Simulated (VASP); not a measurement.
# AlGa3N4 (pbe) (Cm) in VASP: a series of runs, part 2 of 2

VASP 6.6.1. Earlier steps stand in the parts before.

## (3) Single point, PBE

The input, INCAR:

```
ALGO = Normal
EDIFF = 1E-6
ENCUT = 520
GGA = PE
ISIF = 2
ISMEAR = 0
LASPH = T
LCHARG = F
LREAL = F
LWAVE = F
NBANDS = 41
NELM = 100
PREC = Accurate
SIGMA = 0.02
```

The input, KPOINTS:

```
k-points
0
Gamma
  10 10 6
```

The input, POSCAR:

```
AlGa3N4
1.0
    0.0000000000     -2.2565766985     -2.2565766985
    2.2544740292      4.5131534724     -2.2565767740
    4.5087905959     -2.2565239753      2.2565239753
Al Ga N
1 3 4
Direct
    0.7502307669      0.5004615338      0.2505640455
    0.4987554850     -0.0024890300      0.4974240144
    0.2501602410      0.5003204820      0.7498519199
    0.0009387589      0.0018775179      0.0023053247
    0.8117363153      0.6234726306      0.9455161724
    0.5678007905      0.1356015810      0.1894237772
    0.3090291038      0.6180582076      0.4280397478
    0.0613485386      0.1226970771      0.6868749981
```

Potentials or basis: VASP PAW PBE potentials, release 64 (Al, Ga_d, N).

Run with:

```
$ cat potpaw_PBE.64/Al/POTCAR potpaw_PBE.64/Ga_d/POTCAR potpaw_PBE.64/N/POTCAR > POTCAR
$ mpirun -np 1 vasp_std > vasp.out
```

OUTCAR:

```text
EDIFF = 1E-6
   ENCUT = 520
   GGA = PE
   ISIF = 2
   ISMEAR = 0
   LASPH = T
   LREAL = F
   NELM = 100
   PREC = Accurate

 ion  position               nearest neighbor table
   1  0.750  0.500  0.251-   6 1.90   5 1.91   7 1.92   7 1.92
   2  0.499  0.998  0.497-   8 1.96   8 1.96   6 1.97   7 1.98
   3  0.250  0.500  0.750-   8 1.97   5 1.97   5 1.97   7 1.98
   4  0.001  0.002  0.002-   8 1.96   6 1.96   6 1.96   5 1.97
   5  0.812  0.623  0.946-   1 1.91   4 1.97   3 1.97   3 1.97
   6  0.568  0.136  0.189-   1 1.90   4 1.96   4 1.96   2 1.97
   7  0.309  0.618  0.428-   1 1.92   1 1.92   2 1.98   3 1.98
   8  0.061  0.123  0.687-   4 1.96   2 1.96   2 1.96   3 1.97

  LATTYP: Found a base centered monoclinic cell.
 ALAT       =    10.5824906242
 B/A-ratio  =     0.3015624095
 C/A-ratio  =     0.5219807850
 COS(beta)  =    -0.1748697518

  Lattice vectors:

 A1 = (   2.2544740292,   2.2565767739,  -4.5131534725)
 A2 = (   2.2544740292,   4.5131534724,  -2.2565767740)
 A3 = (   4.5087905959,  -2.2565239753,   2.2565239753)

Analysis of symmetry for initial positions (statically):
=====================================================================
 Subroutine PRICEL returns:
 Original cell was already a primitive cell.

 Routine SETGRP: Setting up the symmetry group for a
 base centered monoclinic supercell.

 Subroutine GETGRP returns: Found  2 space group operations
 (whereof  2 operations were pure point group operations)
 out of a pool of  4 trial point group operations.

The static configuration has the point symmetry C_1h.

Analysis of symmetry for dynamics (positions and initial velocities):
=====================================================================
 Subroutine PRICEL returns:
 Original cell was already a primitive cell.

 Routine SETGRP: Setting up the symmetry group for a
 base centered monoclinic supercell.

 Subroutine GETGRP returns: Found  2 space group operations
 (whereof  2 operations were pure point group operations)
 out of a pool of  4 trial point group operations.

The dynamic configuration has the point symmetry C_1h.

 Subroutine INISYM returns: Found  2 space group operations
 (whereof  2 operations are pure point group operations),
 and found     1 'primitive' translations

----------------------------------------------------------------------------------------

                                     Primitive cell

  volume of cell :      91.8378

  direct lattice vectors                    reciprocal lattice vectors
     0.000000000 -2.256576698 -2.256576698     0.055445785 -0.166181085 -0.276968045
     2.254474029  4.513153472 -2.256576774     0.110891569  0.110786960 -0.110786960
     4.508790596 -2.256523975  2.256523975     0.166341244 -0.055395415  0.055395415

  length of vectors
     3.191281372  5.526603491  5.523856763     0.327721964  0.191949059  0.183866020

  position of ions in fractional coordinates (direct lattice)
     0.750230767  0.500461534  0.250564045
     0.498755485  0.997510970  0.497424014
     0.250160241  0.500320482  0.749851920
     0.000938759  0.001877518  0.002305325
     0.811736315  0.623472631  0.945516172
     0.567800791  0.135601581  0.189423777
     0.309029104  0.618058208  0.428039748
     0.061348539  0.122697077  0.686874998

[... 35 lines left out ...]
 Found    172 irreducible k-points:

 Following reciprocal coordinates:
            Coordinates               Weight
  0.000000  0.000000  0.000000      1.000000
  0.100000 -0.000000  0.000000      4.000000
  0.200000 -0.000000  0.000000      4.000000
  0.300000  0.000000  0.000000      4.000000
  0.400000  0.000000 -0.000000      4.000000
  0.500000 -0.000000 -0.000000      2.000000
[... 16 lines left out ...]
  0.000000  0.300000 -0.000000      2.000000
  0.100000  0.300000 -0.000000      4.000000
 [... further k-points ...]
   k-points           NKPTS =    172   k-points in BZ     NKDIM =    172   number of bands    NBANDS=     41
   number of dos      NEDOS =    301   number of ions     NIONS =      8
   total plane-waves  NPLWV =  42336
   dimension x,y,z NGX =    24 NGY =   42 NGZ =   42
   dimension x,y,z NGXF=    48 NGYF=   84 NGZF=   84
   ions per type =               1   3   4
   NGX,Y,Z   is equivalent  to a cutoff of  12.50, 12.63, 12.64 a.u.
   NGXF,Y,Z  is equivalent  to a cutoff of  25.01, 25.27, 25.28 a.u.
 SYSTEM =  unknown system
   PREC   = accura    normal or accurate (medium, high low for compatibility)
   ISTART =      0    job   : 0-new  1-cont  2-samecut
   ICHARG =      2    charge: 1-file 2-atom 10-const
   ISPIN  =      1    spin polarized calculation?
   LNONCOLLINEAR =      F non collinear calculations
   LSORBIT =      F    spin-orbit coupling
   LASPH  =      T    aspherical Exc in radial PAW
   ENCUT  =  520.0 eV  38.22 Ry    6.18 a.u.   5.93 10.28 10.27*2*pi/ulx,y,z
   NELM   =    100;   NELMIN=  2; NELMDL= -5     # of ELM steps
   EDIFF  = 0.1E-05   stopping-criterion for ELM
   LREAL  =      F    real-space projection
   EDIFFG = 0.1E-04   stopping-criterion for IOM
   NSW    =      0    number of steps for IOM
   IBRION =     -1    ionic relax: 0-MD 1-quasi-New 2-CG
   NFREE  =      0    steps in history (QN), initial steepest desc. (CG)
   ISIF   =      2    stress and relaxation
   ISYM   =      2    0-nonsym 1-usesym 2-fastsym
   POTIM  = 0.5000    time-step for ionic-motion
   TEBEG  =    0.0;   TEEND  =   0.0 temperature during run
   PSTRESS=    0.0 pullay stress
   NELECT =      62.0000    total number of electrons
   NUPDOWN=      -1.0000    fix difference up-down
   EMIN   =  10.00;   EMAX   =-10.00  energy-range for DOS
   EFERMI =   0.00;   METHOD = LEGACY
   ISMEAR =     0;   SIGMA  =   0.02  broadening in eV -4-tet -1-fermi 0-gaus
   EFERMI_NEDOS =   21; number of points for ismear=-14 and -15
   IALGO  =     38    algorithm
   IMIX   =      4    mixing-type and parameters
     AMIX     =   0.40;   BMIX     =  1.00
     AMIX_MAG =   1.60;   BMIX_MAG =  1.00
  volume/ion in A,a.u.               =      11.48        77.47
  Fermi-wavevector in a.u.,A,eV,Ry     =   1.436145  2.713920 28.062177  2.062512
  Thomas-Fermi vector in A             =   2.555365
   LORBIT       =      0    0 simple, 1 ext, 2 COOP (PROOUT), +10 PAW based schemes
   GGA     = PE    functional components
   LHFCALC =     F    Hartree Fock is set to
   AEXX    =    0.0000 exact exchange contribution
   IVDW    =     0    specifies the selected vdW correction
   LEPSILON=     F    determine dielectric tensor
   LRPA    =     F    only Hartree local field effects (RPA)
 non-spin polarized calculation
 Gauss-broadening in eV      SIGMA  =   0.02
  energy-cutoff  :      520.00
  volume of cell :       91.84
 maximum number of plane-waves:      2494
   NGX = 11   NGY = 21   NGZ = 21

 number of electron      62.0000005 magnetization

 Free energy of the ion-electron system (eV)
  ---------------------------------------------------
  ext. energy  EPLUGINS =         0.00000000
  ---------------------------------------------------
  free energy    TOTEN  =       -51.28791481 eV

  energy without entropy =      -51.28791481  energy(sigma->0) =      -51.28791481

 E-fermi :   5.3487     XC(G=0): -11.3679

 val. band max:        5.2121731413   @ k =   0.0000   0.0000   0.0000
 cond. band min:       7.2705645981   @ k =   0.0000   0.0000   0.0000
 fundamental gap:      2.0583914569
 Fermi energy:         5.3486989252

 k-point     1 :       0.0000    0.0000    0.0000
  band No.  band energies     occupation
      1     -10.3362      2.00000
      2      -9.5037      2.00000
      3      -9.2688      2.00000
      4      -9.0889      2.00000
      5      -8.0516      2.00000
      6      -8.0497      2.00000
[... 1045 lines left out ...]
     40      15.4240      0.00000
     41      15.7347      0.00000

 [... further k-points ...]
[... 5 lines left out ...]
  --------------------------------------------------------------------------------------
  -------------------------------------------------------------------------------------
  Total       -0.0059563     -0.0077200     -0.0077200      0.0015804     -0.0038387     -0.0015804
  in kB       -0.1039111     -0.1346811     -0.1346811      0.0275721     -0.0669692     -0.0275718
  external PRESSURE =      -0.1244245 kB  Pullay stress =       0.0000000 kB

 VOLUME and BASIS-vectors are now :
 -----------------------------------------------------------------------------
  energy-cutoff  :      520.00
  volume of cell :       91.84
      direct lattice vectors                 reciprocal lattice vectors
     0.000000000 -2.256576698 -2.256576698     0.055445785 -0.166181085 -0.276968045
     2.254474029  4.513153472 -2.256576774     0.110891569  0.110786960 -0.110786960
     4.508790596 -2.256523975  2.256523975     0.166341244 -0.055395415  0.055395415

 POSITION                                       TOTAL-FORCE (eV/Angst)
 -----------------------------------------------------------------------------------
      2.25802      0.00030     -2.25688         0.000003     -0.001116      0.001116
      4.49164      2.25399     -2.25399         0.003247      0.001973     -0.001973
      4.50888      0.00146     -0.00146         0.000790     -0.001344      0.001344
      0.01463      0.00115     -0.00115        -0.000612      0.001724     -0.001724
      5.66874     -1.15150     -1.10508         0.008709     -0.007911      0.007911
      1.15978     -1.09673     -1.15984         0.008225      0.007635     -0.007635
      3.32334      1.12616     -1.12616        -0.018835      0.000664     -0.000664
      3.37359     -1.13464      1.13464        -0.001529     -0.001624      0.001624
 -----------------------------------------------------------------------------------
    total drift:                               -0.000008      0.000022      0.000025

  FREE ENERGIE OF THE ION-ELECTRON SYSTEM (eV)
  ---------------------------------------------------
  free  energy   TOTEN  =       -51.2879148106 eV

  energy  without entropy=      -51.2879148106  energy(sigma->0) =      -51.28791481
```

It took 8.3 min on 1 thread of AMD EPYC 9R45 (Zen 5), shared host; peak memory 0.54 GiB.

Results:

| Property | Result |
| --- | --- |
| Free energy | -51.2879 eV |
| Pressure | 0.0 GPa |
| Largest force | 0.019 eV/Å |
| Band gap on the k mesh | 2.06 eV, direct |

Forces on the atoms (eV/Å):
```
Al   0.000 -0.001  0.001
Ga   0.003  0.002 -0.002
Ga   0.001 -0.001  0.001
Ga  -0.001  0.002 -0.002
N    0.009 -0.008  0.008
N    0.008  0.008 -0.008
N   -0.019  0.001 -0.001
N   -0.002 -0.002  0.002
```

Levels at points of the mesh, in eV from the valence-band top:
```tsv
k point	band 29	band 30	band 31	band 32	band 33	band 34
(0.00, 0.00, 0.00)	-0.07	-0.02	0.00	2.06	4.92	5.49
(0.50, 0.00, 0.00)	-2.35	-1.43	-1.33	5.61	5.72	6.12
(0.00, 0.50, 0.00)	-0.54	-0.31	-0.31	3.37	4.24	4.33
(0.00, 0.00, 0.50)	-0.91	-0.71	-0.65	4.45	4.67	6.21
(0.50, 0.00, 0.50)	-1.66	-0.87	-0.85	3.31	4.84	5.35
(0.00, 0.50, 0.50)	-1.51	-0.61	-0.39	4.88	5.02	5.11
```

A k mesh can miss the band edges. PBE gaps usually lie below the measured ones, often by a third to a half.
